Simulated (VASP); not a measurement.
Wanted: the native input for a VASP 6.6.1 run.

```yaml
Task: relaxation of cell and atoms
Functional: PBE
Potentials_or_basis: VASP PAW PBE potentials, release 64 (F)
Cutoff: 600 eV
k_mesh: 21 × 21 × 21
Occupations: fermi-dirac, width 0.08 eV
Spin: no spin polarisation
Target_pressure: 110 GPa
Dipole_correction: no
Further_INCAR_settings: ALGO = Normal; EDIFF = 1e-07; IBRION = 2; EDIFFG = -0.005; NSW = 60; ISIF = 3
```

The structure of F lies in POSCAR:

```
F
1.0
    0.0000000000      1.4377491003      1.4377491003
    1.4377491003      0.0000000000      1.4377491003
    1.4377491003      1.4377491003      0.0000000000
F
1
Direct
    0.0000000000      0.0000000000      0.0000000000
```

These files were run (other wordings do the same):

INCAR

```
ALGO     = Normal         # electronic algorithm
EDIFF    = 1E-7           # SCF threshold, eV
EDIFFG   = -0.005         # ionic threshold
ENCUT    = 600            # plane-wave cutoff, eV
GGA      = PE             # functional
GGA_COMPAT= False        
IBRION   = 2              # ionic algorithm
ISIF     = 3              # what is computed and relaxed
ISMEAR   = -1             # smearing method
LASPH    = True           # aspherical terms in the spheres
LCHARG   = False          # write CHGCAR
LREAL    = False          # projectors in reciprocal space
LWAVE    = False          # write WAVECAR
NELM     = 120            # most SCF steps
NELMIN   = 4            
NSW      = 60             # ionic steps
PREC     = Accurate       # precision mode
PSTRESS  = 1100.0       
SIGMA    = 0.08           # smearing width, eV
```

KPOINTS

```
k-points
0
Gamma
  21 21 21
```

Potentials or basis: VASP PAW PBE potentials, release 64 (F).

Run with:

```bash
$ cat potpaw_PBE.64/F/POTCAR > POTCAR
$ mpirun -np 1 vasp_std > vasp.out
```

It gave:

- Relaxed volume: 5.96 Å³/atom
- Relaxed cell: a = 2.035 Å, b = 2.035 Å, c = 2.035 Å, α = 60.00°, β = 60.00°, γ = 60.00°
- Space group after relaxing (to 0.1 Å): Fm-3m (No. 225)
- Energy change on relaxing (the run minimises the enthalpy): -10.8 meV/atom
- Ionic steps: 3
- Pressure after relaxing: 110.0 GPa
- Band gap on the k mesh: zero (an odd number of electrons rules out a gap without spin polarisation)

Caveat: the cell is relaxed towards a set pressure, so the run minimises the enthalpy, not the energy; an odd number of electrons without spin polarisation forces a metal; a magnetic or distorted state may lie lower.

Run time: 9.4 s on 1 thread of Intel Xeon 8481C (shared host), peak memory 0.12 GiB.
